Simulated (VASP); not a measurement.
# PbS (Fm-3m) in VASP: further runs, part 2 of 2

VASP 6.6.1. Earlier steps stand in the parts before.

### 5 Single point, PBE

The input, INCAR:

```
SYSTEM = PbS
ALGO = Normal ; EDIFF = 1E-6
ENCUT = 500 ; GGA = PE
GGA_COMPAT = .False. ; ISIF = 2
ISMEAR = 0 ; LASPH = .True.
LCHARG = .False. ; LREAL = .False.
LWAVE = .False. ; NBANDS = 17
NELM = 120 ; PREC = Accurate
SIGMA = 0.02
```

The input, KPOINTS:

```
k-points
0
Gamma
  10 10 10
  0 0 0
```

The input, POSCAR:

```
PbS
1.0
    0.0000000000      3.0045095376      3.0045095376
    3.0045095376      0.0000000000      3.0045095376
    3.0045095376      3.0045095376      0.0000000000
Pb S
1 1
Direct
    0.0000000000      0.0000000000      0.0000000000
    0.5000000000      0.5000000000      0.5000000000
```

Potentials or basis: VASP PAW PBE potentials, release 64 (Pb_d, S).

Command:

```
> cat potpaw_PBE.64/Pb_d/POTCAR potpaw_PBE.64/S/POTCAR > POTCAR
> mpirun -np 1 vasp_std > vasp.out
```

OUTCAR:

```text
SYSTEM = PbS
   EDIFF = 1E-6
   ENCUT = 500
   GGA = PE
   ISIF = 2
   ISMEAR = 0
   LASPH = .True.
   LREAL = .False.
   NELM = 120
   PREC = Accurate

 ion  position               nearest neighbor table
   1  0.000  0.000  0.000-   2 3.00   2 3.00   2 3.00   2 3.00   2 3.00   2 3.00
   2  0.500  0.500  0.500-   1 3.00   1 3.00   1 3.00   1 3.00   1 3.00   1 3.00

  LATTYP: Found a face centered cubic cell.
 ALAT       =     6.0090190752

  Lattice vectors:

 A1 = (   0.0000000000,   3.0045095376,   3.0045095376)
 A2 = (   3.0045095376,   0.0000000000,   3.0045095376)
 A3 = (   3.0045095376,   3.0045095376,   0.0000000000)

Analysis of symmetry for initial positions (statically):
=====================================================================
 Subroutine PRICEL returns:
 Original cell was already a primitive cell.

 Routine SETGRP: Setting up the symmetry group for a
 face centered cubic supercell.

 Subroutine GETGRP returns: Found 48 space group operations
 (whereof 48 operations were pure point group operations)
 out of a pool of 48 trial point group operations.

The static configuration has the point symmetry O_h .
[... 155 lines left out ...]
  ext. energy  EPLUGINS =         0.00000000
  ---------------------------------------------------
  free energy    TOTEN  =        -8.76946187 eV

  energy without entropy =       -8.76946187  energy(sigma->0) =       -8.76946187

 E-fermi :   5.4244     XC(G=0):  -9.5002

 val. band max:        5.2807763229   @ k =   0.5000   0.0000   0.0000
 cond. band min:       5.7798687640   @ k =   0.5000   0.0000   0.0000
 fundamental gap:      0.4990924411
 Fermi energy:         5.4244461005

 k-point     1 :       0.0000    0.0000    0.0000
  band No.  band energies     occupation
      1     -11.4471      2.00000
      2     -11.4471      2.00000
      3     -11.4471      2.00000
      4     -11.4297      2.00000
      5     -11.4297      2.00000
      6      -7.9338      2.00000
[... 457 lines left out ...]
      4     -11.4078      2.00000
      5     -11.4031      2.00000
      6      -6.7896      2.00000
[... 9 lines left out ...]
     16      16.2424      0.00000
     17      16.9128      0.00000

 [... further k-points ...]
[... 5 lines left out ...]
  --------------------------------------------------------------------------------------
  -------------------------------------------------------------------------------------
  Total       -0.0235197     -0.0235197     -0.0235197      0.0000000     -0.0000000      0.0000000
  in kB       -0.6946908     -0.6946908     -0.6946908      0.0000000     -0.0000000      0.0000000
  external PRESSURE =      -0.6946908 kB  Pullay stress =       0.0000000 kB

 VOLUME and BASIS-vectors are now :
 -----------------------------------------------------------------------------
  energy-cutoff  :      500.00
  volume of cell :       54.24
      direct lattice vectors                 reciprocal lattice vectors
     0.000000000  3.004509538  3.004509538    -0.166416513  0.166416513  0.166416513
     3.004509538  0.000000000  3.004509538     0.166416513 -0.166416513  0.166416513
     3.004509538  3.004509538  0.000000000     0.166416513  0.166416513 -0.166416513

 POSITION                                       TOTAL-FORCE (eV/Angst)
 -----------------------------------------------------------------------------------
      0.00000      0.00000      0.00000         0.000000      0.000000      0.000000
      3.00451      3.00451      3.00451        -0.000000     -0.000000     -0.000000
 -----------------------------------------------------------------------------------
    total drift:                                0.000000     -0.000000     -0.000000

  FREE ENERGIE OF THE ION-ELECTRON SYSTEM (eV)
  ---------------------------------------------------
  free  energy   TOTEN  =        -8.7694618687 eV

  energy  without entropy=       -8.7694618687  energy(sigma->0) =       -8.76946187
```

stdout:

```text
POSCAR found type information on POSCAR PbS
 POSCAR found :  2 types and       2 ions
 scaLAPACK will be used
 LDA part: xc-table for (Slater+PW92), standard interpolation
 POSCAR, INCAR and KPOINTS ok, starting setup
 FFT: planning ... GRIDC
 FFT: planning ... GRID_SOFT
 FFT: planning ... GRID
 WAVECAR not read
 entering main loop
```

Run time: 22 s. Hardware: 1 thread of Intel Xeon (Emerald Rapids), shared host; peak memory 0.19 GiB.

Results:

```yaml
Free_energy: -8.7695 eV
Pressure: -0.1 GPa
Band_gap_on_the_k_mesh: 0.50 eV
```

Caveat: spin-orbit coupling is left out, which moves the levels of the heavy elements. A k mesh can miss the band edges.

### 6 Single point, PBE (26.31 Å³/atom)

This run uses another cell than the first one, of 26.31 Å³/atom.

The input, INCAR:

```
  PREC = Accurate
  ENCUT = 500
  EDIFF = 1E-6
  ISMEAR = 0
  SIGMA = 0.02
  LREAL = F
  LASPH = T
  NELM = 120
  ALGO = Normal
  ISIF = 2
  LWAVE = F
  LCHARG = F
  GGA = PE
  NBANDS = 17
  GGA_COMPAT = F
```

The input, KPOINTS:

```
Automatic mesh
0
Gamma
  10 10 10
```

The input, POSCAR:

```
PbS
1.0
    0.0000000000      2.9741588813      2.9741588813
    2.9741588813      0.0000000000      2.9741588813
    2.9741588813      2.9741588813      0.0000000000
Pb S
1 1
Direct
    0.0000000000      0.0000000000      0.0000000000
    0.5000000000      0.5000000000      0.5000000000
```

Potentials or basis: VASP PAW PBE potentials, release 64 (Pb_d, S).

Command:

```
> cat potpaw_PBE.64/Pb_d/POTCAR potpaw_PBE.64/S/POTCAR > POTCAR
> mpirun -np 1 vasp_std > vasp.out
```

OUTCAR:

```text
PREC = Accurate
   ENCUT = 500
   EDIFF = 1E-6
   ISMEAR = 0
   LREAL = F
   LASPH = T
   NELM = 120
   ISIF = 2
   GGA = PE

 ion  position               nearest neighbor table
   1  0.000  0.000  0.000-   2 2.97   2 2.97   2 2.97   2 2.97   2 2.97   2 2.97
   2  0.500  0.500  0.500-   1 2.97   1 2.97   1 2.97   1 2.97   1 2.97   1 2.97

  LATTYP: Found a face centered cubic cell.
 ALAT       =     5.9483177626

  Lattice vectors:

 A1 = (   0.0000000000,   2.9741588813,   2.9741588813)
 A2 = (   2.9741588813,   0.0000000000,   2.9741588813)
[... 648 lines left out ...]
      4     -11.0555      2.00000
      5     -11.0507      2.00000
      6      -6.5828      2.00000
[... 9 lines left out ...]
     16      16.7235      0.00000
     17      17.3613      0.00000

 [... further k-points ...]
[... 5 lines left out ...]
  --------------------------------------------------------------------------------------
  -------------------------------------------------------------------------------------
  Total        0.5358541      0.5358541      0.5358541      0.0000000      0.0000000      0.0000000
  in kB       16.3167877     16.3167877     16.3167877      0.0000000      0.0000000      0.0000000
  external PRESSURE =      16.3167877 kB  Pullay stress =       0.0000000 kB

 VOLUME and BASIS-vectors are now :
 -----------------------------------------------------------------------------
  energy-cutoff  :      500.00
  volume of cell :       52.62
      direct lattice vectors                 reciprocal lattice vectors
     0.000000000  2.974158881  2.974158881    -0.168114758  0.168114758  0.168114758
     2.974158881  0.000000000  2.974158881     0.168114758 -0.168114758  0.168114758
     2.974158881  2.974158881  0.000000000     0.168114758  0.168114758 -0.168114758

 POSITION                                       TOTAL-FORCE (eV/Angst)
 -----------------------------------------------------------------------------------
      0.00000      0.00000      0.00000         0.000000      0.000000      0.000000
      2.97416      2.97416      2.97416         0.000000     -0.000000     -0.000000
 -----------------------------------------------------------------------------------
    total drift:                                0.000000     -0.000000     -0.000000

  FREE ENERGIE OF THE ION-ELECTRON SYSTEM (eV)
  ---------------------------------------------------
  free  energy   TOTEN  =        -8.7609915473 eV

  energy  without entropy=       -8.7609915473  energy(sigma->0) =       -8.76099155
```

It took 24 s on 1 thread of Intel Xeon (Emerald Rapids), shared host; peak memory 0.19 GiB.

What came out:

| Property | Result |
| --- | --- |
| Free energy | -8.7610 eV |
| Pressure | 1.6 GPa |
| Band gap on the k mesh | 0.39 eV |

Caveat: spin-orbit coupling is left out, which moves the levels of the heavy elements.

### 7 The runs side by side

```tsv
cell	smearing	gap on the mesh (eV)	pressure (GPa)
a = 4.249 Å, angles 60.0°, 2 atoms	gaussian 0.02 eV	0.50	-0.1
a = 4.118 Å, angles 60.0°, 2 atoms	gaussian 0.02 eV	0.14	6.0
a = 4.277 Å, angles 60.0°, 2 atoms	gaussian 0.01 eV	0.56	-1.1
a = 4.206 Å, angles 60.0°, 2 atoms	gaussian 0.02 eV	0.39	1.6
```

Alike in all rows: task single point; level PBE; potentials or basis VASP PAW PBE potentials, release 64 (Pb_d, S); no spin polarisation; k mesh 10 × 10 × 10; cutoff (eV) 500.

Caveats: spin-orbit coupling is left out, which moves the levels of the heavy elements; the cell stands under pressure (at least some runs).

Absolute energies hang on the potentials; compare differences alone.
